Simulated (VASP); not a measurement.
# Si32C (a cell with a defect) in VASP: relaxation of the atoms with PBE

Aim: the relaxation of the atoms of Si32C (a cell with a defect) with PBE.

Everything below comes from runs of VASP 6.6.1. Logs are shortened: lines on timing, memory, paths and dates and some standing lists are left out, and cuts for length are marked.

### Step 1. The cell of the first run

The cell holds a defect, 33 atoms: a = 9.220 Å, b = 9.220 Å, c = 9.992 Å, α = 116.09°, β = 116.09°, γ = 92.69°.

### Step 2. Relaxation of the atoms, PBE (with an interstitial atom)

INCAR

```
ALGO = Normal
EDIFF = 1E-6
EDIFFG = -0.02
ENCUT = 520
GGA = PE
IBRION = 2
ISIF = 2
ISMEAR = 0
KPAR = 2
LASPH = T
LCHARG = F
LREAL = Auto
LWAVE = F
NELM = 100
NSW = 80
PREC = Accurate
SIGMA = 0.02
```

KPOINTS

```
Automatic mesh
0
Gamma
  2 2 2
  0.5 0.5 0.5
```

POSCAR

```
Si32C
1.0
    0.0000000001     -6.6706137337      6.3650227274
   -0.0000000001      6.6706137337      6.3650227274
   -7.7025612697     -0.0000000001     -6.3650227274
Si C
32 1
Direct
    0.4897988035      0.3231321368      0.7500000000
    0.7397988035      0.5731321368      0.2500000000
    0.1147988035      0.4481321368      0.5000000000
    0.6147988035      0.9481321368      0.5000000000
    0.9897988035      0.8231321368      0.7500000000
    0.8647988035      0.1981321368      0.0000000000
    0.3647988035      0.6981321368      0.0000000000
    0.2397988035      0.0731321368      0.2500000000
    0.6981321368      0.3647988035      0.5000000000
    0.9481321368      0.6147988035      0.0000000000
    0.3231321368      0.4897988035      0.2500000000
    0.8231321368      0.9897988035      0.2500000000
    0.1981321368      0.8647988035      0.5000000000
    0.0731321368      0.2397988035      0.7500000000
    0.5731321368      0.7397988035      0.7500000000
    0.4481321368      0.1147988035      0.0000000000
    0.6768678632      0.5102011965      0.7500000000
    0.9268678632      0.7602011965      0.2500000000
    0.3018678632      0.6352011965      0.5000000000
    0.8018678632      0.1352011965      0.5000000000
    0.1768678632      0.0102011965      0.7500000000
    0.0518678632      0.3852011965      0.0000000000
    0.5518678632      0.8852011965      0.0000000000
    0.4268678632      0.2602011965      0.2500000000
    0.8852011965      0.5518678632      0.5000000000
    0.1352011965      0.8018678632      0.0000000000
    0.5102011965      0.6768678632      0.2500000000
    0.0102011965      0.1768678632      0.2500000000
    0.3852011965      0.0518678632      0.5000000000
    0.2602011965      0.4268678632      0.7500000000
    0.7602011965      0.9268678632      0.7500000000
    0.6352011965      0.3018678632      0.0000000000
    0.1502084058      0.1350097717      0.0081859922
```

Potentials or basis: VASP PAW PBE potentials, release 64 (Si, C).

Launch:

```
$ cat potpaw_PBE.64/Si/POTCAR potpaw_PBE.64/C/POTCAR > POTCAR
$ mpirun -np 4 vasp_std > vasp.out
```

OUTCAR:

```text
EDIFF = 1E-6
   EDIFFG = -0.02
   ENCUT = 520
   GGA = PE
   IBRION = 2
   ISIF = 2
   ISMEAR = 0
   LASPH = T
   LREAL = Auto
   NELM = 100
   NSW = 80
   PREC = Accurate

 ion  position               nearest neighbor table
   1  0.490  0.323  0.750-  32 2.36  29 2.36  30 2.36  17 2.38
   2  0.740  0.573  0.250-  25 2.36  32 2.36  27 2.36  18 2.38
   3  0.115  0.448  0.500-  30 2.36  28 2.36  25 2.36  19 2.38
   4  0.615  0.948  0.500-  31 2.36  27 2.36  29 2.36  20 2.38
   5  0.990  0.823  0.750-  26 2.36  25 2.36  31 2.36  21 2.38
   6  0.865  0.198  0.000-  28 2.36  31 2.36  32 2.36  22 2.38
   7  0.365  0.698  0.000-  27 2.36  30 2.36  26 2.36  23 2.38
   8  0.240  0.073  0.250-  29 2.36  26 2.36  28 2.36  24 2.38  33 2.52
   9  0.698  0.365  0.500-  24 2.36  17 2.36  20 2.36  25 2.38
  10  0.948  0.615  0.000-  17 2.36  18 2.36  22 2.36  26 2.38
  11  0.323  0.490  0.250-  22 2.36  19 2.36  24 2.36  27 2.38
  12  0.823  0.990  0.250-  23 2.36  20 2.36  18 2.36  28 2.38
  13  0.198  0.865  0.500-  18 2.36  21 2.36  19 2.36  29 2.38
  14  0.073  0.240  0.750-  20 2.36  22 2.36  21 2.36  30 2.38
  15  0.573  0.740  0.750-  19 2.36  23 2.36  17 2.36  31 2.38
  16  0.448  0.115  0.000-  21 2.36  24 2.36  23 2.36  32 2.38
  17  0.677  0.510  0.750-  10 2.36   9 2.36  15 2.36   1 2.38
  18  0.927  0.760  0.250-  13 2.36  10 2.36  12 2.36   2 2.38
  19  0.302  0.635  0.500-  15 2.36  11 2.36  13 2.36   3 2.38
  20  0.802  0.135  0.500-  14 2.36  12 2.36   9 2.36   4 2.38
  21  0.177  0.010  0.750-  16 2.36  13 2.36  14 2.36   5 2.38  33 2.45
  22  0.052  0.385  0.000-  11 2.36  14 2.36  10 2.36   6 2.38  33 2.54
  23  0.552  0.885  0.000-  12 2.36  15 2.36  16 2.36   7 2.38
  24  0.427  0.260  0.250-  33 2.35   9 2.36  16 2.36  11 2.36   8 2.38
  25  0.885  0.552  0.500-   2 2.36   5 2.36   3 2.36   9 2.38
  26  0.135  0.802  0.000-   5 2.36   8 2.36   7 2.36  10 2.38
  27  0.510  0.677  0.250-   7 2.36   4 2.36   2 2.36  11 2.38
  28  0.010  0.177  0.250-   6 2.36   3 2.36   8 2.36  12 2.38
  29  0.385  0.052  0.500-   8 2.36   1 2.36   4 2.36  13 2.38
  30  0.260  0.427  0.750-   3 2.36   7 2.36   1 2.36  14 2.38
  31  0.760  0.927  0.750-   4 2.36   6 2.36   5 2.36  15 2.38
  32  0.635  0.302  0.000-   1 2.36   2 2.36   6 2.36  16 2.38
  33  0.150  0.135  0.008-  24 2.35  21 2.45   8 2.52  22 2.54

  LATTYP: Found a face centered orthorhombic cell.
 ALAT       =    12.7300454548
 B/A-ratio  =     1.0480109843
 C/A-ratio  =     1.2101388478

  Lattice vectors:

 A1 = (  -7.7025612698,   6.6706137336,   0.0000000000)
 A2 = (  -7.7025612697,  -0.0000000001,   6.3650227274)
 A3 = (  -0.0000000001,   6.6706137337,   6.3650227274)

Analysis of symmetry for initial positions (statically):
=====================================================================
 Subroutine PRICEL returns:
 Original cell was already a primitive cell.

 Routine SETGRP: Setting up the symmetry group for a
 face centered orthorhombic supercell.

 Subroutine GETGRP returns: Found  1 space group operations
 (whereof  1 operations were pure point group operations)
 out of a pool of  8 trial point group operations.

The static configuration has the point symmetry C_1 .

Analysis of symmetry for dynamics (positions and initial velocities):
=====================================================================
 Subroutine PRICEL returns:
 Original cell was already a primitive cell.

 Routine SETGRP: Setting up the symmetry group for a
 face centered orthorhombic supercell.

 Subroutine GETGRP returns: Found  1 space group operations
 (whereof  1 operations were pure point group operations)
 out of a pool of  8 trial point group operations.

The dynamic configuration has the point symmetry C_1 .

 Subroutine INISYM returns: Found  1 space group operations
 (whereof  1 operations are pure point group operations),
 and found     1 'primitive' translations

----------------------------------------------------------------------------------------

                                     Primitive cell

  volume of cell :     654.0801

  direct lattice vectors                    reciprocal lattice vectors
     0.000000000 -6.670613734  6.365022727    -0.064913473 -0.074955622  0.078554315
    -0.000000000  6.670613734  6.365022727    -0.064913473  0.074955622  0.078554315
    -7.702561270 -0.000000000 -6.365022727    -0.129826945 -0.000000000  0.000000000

[... 91 lines left out ...]

  Shift w.r.t. Gamma in fractional coordinates (k-lattice)
     0.500000000  0.500000000  0.500000000

 Subroutine IBZKPT returns following result:
 ===========================================

 Found      4 irreducible k-points:

 Following reciprocal coordinates:
            Coordinates               Weight
  0.250000  0.250000  0.250000      2.000000
 -0.250000  0.250000  0.250000      2.000000
 -0.250000  0.250000 -0.250000      2.000000
 -0.250000 -0.250000  0.250000      2.000000
   k-points           NKPTS =      4   k-points in BZ     NKDIM =      4   number of bands    NBANDS=     84
   number of dos      NEDOS =    301   number of ions     NIONS =     33
   total plane-waves  NPLWV = 392000
   dimension x,y,z NGX =    70 NGY =   70 NGZ =   80
   dimension x,y,z NGXF=   140 NGYF=  140 NGZF=  160
   ions per type =              32   1
   NGX,Y,Z   is equivalent  to a cutoff of  12.62, 12.62, 13.31 a.u.
   NGXF,Y,Z  is equivalent  to a cutoff of  25.24, 25.24, 26.62 a.u.
 SYSTEM =  unknown system
   PREC   = accura    normal or accurate (medium, high low for compatibility)
   ISTART =      0    job   : 0-new  1-cont  2-samecut
   ICHARG =      2    charge: 1-file 2-atom 10-const
   ISPIN  =      1    spin polarized calculation?
   LNONCOLLINEAR =      F non collinear calculations
   LSORBIT =      F    spin-orbit coupling
   LASPH  =      T    aspherical Exc in radial PAW
   ENCUT  =  520.0 eV  38.22 Ry    6.18 a.u.  17.14 17.14 18.58*2*pi/ulx,y,z
   NELM   =    100;   NELMIN=  2; NELMDL= -5     # of ELM steps
   EDIFF  = 0.1E-05   stopping-criterion for ELM
   LREAL  =      T    real-space projection
   EDIFFG = -.2E-01   stopping-criterion for IOM
   NSW    =     80    number of steps for IOM
   IBRION =      2    ionic relax: 0-MD 1-quasi-New 2-CG
   NFREE  =      1    steps in history (QN), initial steepest desc. (CG)
   ISIF   =      2    stress and relaxation
   ISYM   =      2    0-nonsym 1-usesym 2-fastsym
   POTIM  = 0.5000    time-step for ionic-motion
   TEBEG  =    0.0;   TEEND  =   0.0 temperature during run
   PSTRESS=    0.0 pullay stress
   NELECT =     132.0000    total number of electrons
   NUPDOWN=      -1.0000    fix difference up-down
   EMIN   =  10.00;   EMAX   =-10.00  energy-range for DOS
   EFERMI =   0.00;   METHOD = LEGACY
   ISMEAR =     0;   SIGMA  =   0.02  broadening in eV -4-tet -1-fermi 0-gaus
   EFERMI_NEDOS =   21; number of points for ismear=-14 and -15
   IALGO  =     38    algorithm
   IMIX   =      4    mixing-type and parameters
     AMIX     =   0.40;   BMIX     =  1.00
     AMIX_MAG =   1.60;   BMIX_MAG =  1.00
  volume/ion in A,a.u.               =      19.82       133.76
  Fermi-wavevector in a.u.,A,eV,Ry     =   0.960261  1.814630 12.545941  0.922101
  Thomas-Fermi vector in A             =   2.089529
   LORBIT       =      0    0 simple, 1 ext, 2 COOP (PROOUT), +10 PAW based schemes
   GGA     = PE    functional components
   LHFCALC =     F    Hartree Fock is set to
   AEXX    =    0.0000 exact exchange contribution
   IVDW    =     0    specifies the selected vdW correction
   LEPSILON=     F    determine dielectric tensor
   LRPA    =     F    only Hartree local field effects (RPA)
 conjugate gradient relaxation of ions
 non-spin polarized calculation
 Gauss-broadening in eV      SIGMA  =   0.02
  energy-cutoff  :      520.00
  volume of cell :      654.08
 maximum number of plane-waves:     17670
 NGX is ok and might be reduce to    70

--------------------------------------- Ionic step        1  -------------------------------------------

 number of electron     132.0000000 magnetization

 Free energy of the ion-electron system (eV)
  ---------------------------------------------------
  ext. energy  EPLUGINS =         0.00000000
  ---------------------------------------------------
  free energy    TOTEN  =      -176.19220428 eV

  energy without entropy =     -176.18613047  energy(sigma->0) =     -176.18916737

------------------------ aborting loop because EDIFF is reached ----------------------------------------

  FORCE on cell =-STRESS in cart. coord.  units (eV):
  Direction    XX          YY          ZZ          XY          YZ          ZX
  --------------------------------------------------------------------------------------
  -------------------------------------------------------------------------------------
  Total       -0.6971839      0.7074731     -0.6797908     -0.3763312      0.2748286      0.0183971
  in kB       -1.7077606      1.7329643     -1.6651561     -0.9218281      0.6731960      0.0450639
  external PRESSURE =      -0.5466508 kB  Pullay stress =       0.0000000 kB
[... 182 lines left out ...]
  FREE ENERGIE OF THE ION-ELECTRON SYSTEM (eV)
  ---------------------------------------------------
  free  energy   TOTEN  =      -176.3406620931 eV

  energy  without entropy=     -176.3391934142  energy(sigma->0) =     -176.33992775

[... ionic steps 4 to 52 ...]

--------------------------------------- Ionic step       53  -------------------------------------------

 number of electron     132.0000000 magnetization

------------------------ aborting loop because EDIFF is reached ----------------------------------------
[... 129 lines left out ...]
--------------------------------------- Ionic step       55  -------------------------------------------

 number of electron     132.0000000 magnetization

 Free energy of the ion-electron system (eV)
  ---------------------------------------------------
  ext. energy  EPLUGINS =         0.00000000
  ---------------------------------------------------
  free energy    TOTEN  =      -178.92667314 eV

  energy without entropy =     -178.92667309  energy(sigma->0) =     -178.92667311

 E-fermi :   5.9331     XC(G=0):  -9.3993

 val. band max:        5.8649964460   @ k =  -0.2500  -0.2500   0.2500
 cond. band min:       6.0011871723   @ k =   0.2500   0.2500   0.2500
 fundamental gap:      0.1361907263
 Fermi energy:         5.9330923888

 k-point     1 :       0.2500    0.2500    0.2500
  band No.  band energies     occupation
      1      -7.0169      2.00000
      2      -5.4484      2.00000
      3      -5.4165      2.00000
      4      -5.3084      2.00000
      5      -4.7486      2.00000
      6      -4.0203      2.00000
[... 313 lines left out ...]
     77       8.1221      0.00000
     78       8.1359      0.00000
 [bands above 78 left out]

------------------------ aborting loop because EDIFF is reached ----------------------------------------

  FORCE on cell =-STRESS in cart. coord.  units (eV):
  Direction    XX          YY          ZZ          XY          YZ          ZX
  --------------------------------------------------------------------------------------
  -------------------------------------------------------------------------------------
  Total       -6.1222193     12.2141282      6.7763791     -0.0057719     -4.2936548      0.1105484
  in kB      -14.9964531     29.9186607     16.5988259     -0.0141382    -10.5173615      0.2707896
  external PRESSURE =      10.5070112 kB  Pullay stress =       0.0000000 kB
[... 48 lines left out ...]
  FREE ENERGIE OF THE ION-ELECTRON SYSTEM (eV)
  ---------------------------------------------------
  free  energy   TOTEN  =      -178.9266731404 eV

  energy  without entropy=     -178.9266730883  energy(sigma->0) =     -178.92667311

 reached required accuracy - stopping structural energy minimisation
```

Wall time 44 min (4 MPI ranks of Intel Xeon Platinum 8488C (Sapphire Rapids), shared host); peak memory 0.57 GiB.

What came out:

```
Free energy                  : -178.9267 eV
Energy gained by relaxing    : 82.9 meV/atom
Ionic steps                  : 55
Pressure after relaxing      : 1.1 GPa
Largest force after relaxing : 0.014 eV/Å
Band gap on the k mesh       : 0.14 eV
```

Forces in eV/Å, atoms in the order of the input:
```
Si   0.004  0.000 -0.001
Si  -0.002  0.001 -0.001
Si   0.001 -0.002 -0.002
Si  -0.001  0.004 -0.002
Si   0.005 -0.001  0.001
Si  -0.004 -0.005 -0.002
Si   0.001 -0.003  0.001
Si  -0.004 -0.003 -0.002
Si   0.006  0.000  0.003
Si  -0.002  0.000  0.003
Si   0.000  0.005  0.000
Si  -0.002  0.004  0.006
Si  -0.006  0.004  0.002
Si   0.001  0.004  0.004
Si   0.005  0.002  0.006
Si  -0.005  0.010 -0.005
Si  -0.001  0.006 -0.001
Si   0.000  0.000  0.002
Si  -0.005  0.005 -0.005
Si  -0.007  0.000 -0.003
Si   0.013  0.001 -0.002
Si   0.005  0.001 -0.003
Si   0.002 -0.003 -0.001
Si   0.005 -0.002  0.000
Si  -0.002 -0.008 -0.001
Si   0.002  0.000  0.005
Si  -0.003 -0.002  0.003
Si  -0.001 -0.004  0.003
Si  -0.003 -0.008 -0.004
Si   0.002 -0.005 -0.004
Si   0.003 -0.004 -0.001
Si   0.001 -0.004  0.003
C   -0.008  0.008 -0.002
```

The path:
```
step  energy change (eV)  largest force (eV/Å)  pressure (GPa)
   1              0.0000                0.8980           -0.05
   3             -0.1485                0.6766            0.07
   5             -0.3489                0.8332            0.35
   7             -0.5491                1.5681            0.50
   9             -0.6220                2.8364            0.72
  11             -0.7766                2.6885            0.75
  13             -1.0989                2.8976            1.10
  15             -1.3078                2.0169            0.95
  17             -1.4498                1.7900            1.05
  19             -1.8925                1.3872            0.85
  21             -2.0172                0.8628            0.83
  23             -2.2668                1.1045            0.94
  25             -2.5554                0.5285            1.03
  27             -2.6424                0.6029            1.01
  29             -2.6851                0.2952            1.04
  31             -2.7013                0.3165            1.00
  33             -2.7095                0.1835            1.03
  35             -2.7180                0.1957            1.06
  37             -2.7236                0.1629            1.05
  39             -2.7272                0.0811            1.05
  41             -2.7292                0.0859            1.05
  43             -2.7304                0.0762            1.05
  45             -2.7324                0.0583            1.06
  47             -2.7333                0.1189            1.04
  49             -2.7338                0.0246            1.05
  51             -2.7340                0.0253            1.05
  53             -2.7343                0.0208            1.05
  55             -2.7345                0.0136            1.05
```

Final structure:
```cif
data_structure
_symmetry_space_group_name_H-M 'P 1'
_symmetry_Int_Tables_number 1
_cell_length_a 9.2201
_cell_length_b 9.2201
_cell_length_c 9.9921
_cell_angle_alpha 116.088
_cell_angle_beta 116.088
_cell_angle_gamma 92.686
_cell_volume 654.08
loop_
_atom_site_label
_atom_site_type_symbol
_atom_site_fract_x
_atom_site_fract_y
_atom_site_fract_z
_atom_site_occupancy
Si1 Si 0.48515 0.32316 0.74785 1
Si2 Si 0.73707 0.57477 0.25191 1
Si3 Si 0.10861 0.44817 0.50193 1
Si4 Si 0.60686 0.94626 0.49840 1
Si5 Si 0.97186 0.81234 0.74288 1
Si6 Si 0.87831 0.19864 0.00014 1
Si7 Si 0.35691 0.69732 0.00027 1
Si8 Si 0.22890 0.06962 0.25754 1
Si9 Si 0.66873 0.34971 0.46878 1
Si10 Si 0.94095 0.61751 0.00055 1
Si11 Si 0.31327 0.50500 0.25947 1
Si12 Si 0.82548 0.98822 0.25677 1
Si13 Si 0.20067 0.88149 0.53256 1
Si14 Si 0.05397 0.24598 0.74102 1
Si15 Si 0.56914 0.73170 0.74379 1
Si16 Si 0.50496 0.10475 0.99878 1
Si17 Si 0.66941 0.50147 0.73687 1
Si18 Si 0.93274 0.76501 0.26414 1
Si19 Si 0.29317 0.64380 0.50926 1
Si20 Si 0.78396 0.13478 0.49118 1
Si21 Si 0.15295 0.02855 0.77410 1
Si22 Si 0.05217 0.39391 0.00035 1
Si23 Si 0.56188 0.86308 0.00023 1
Si24 Si 0.37979 0.25502 0.22775 1
Si25 Si 0.87270 0.54310 0.49452 1
Si26 Si 0.12806 0.80479 0.00025 1
Si27 Si 0.50444 0.67527 0.24962 1
Si28 Si 0.00346 0.17746 0.25200 1
Si29 Si 0.37822 0.04855 0.50565 1
Si30 Si 0.25499 0.42609 0.75072 1
Si31 Si 0.75189 0.92568 0.74842 1
Si32 Si 0.65772 0.31083 0.99958 1
C1 C 0.32181 0.14296 0.00089 1
```

Caveat: the cell differs from its parent crystal (with an interstitial atom).
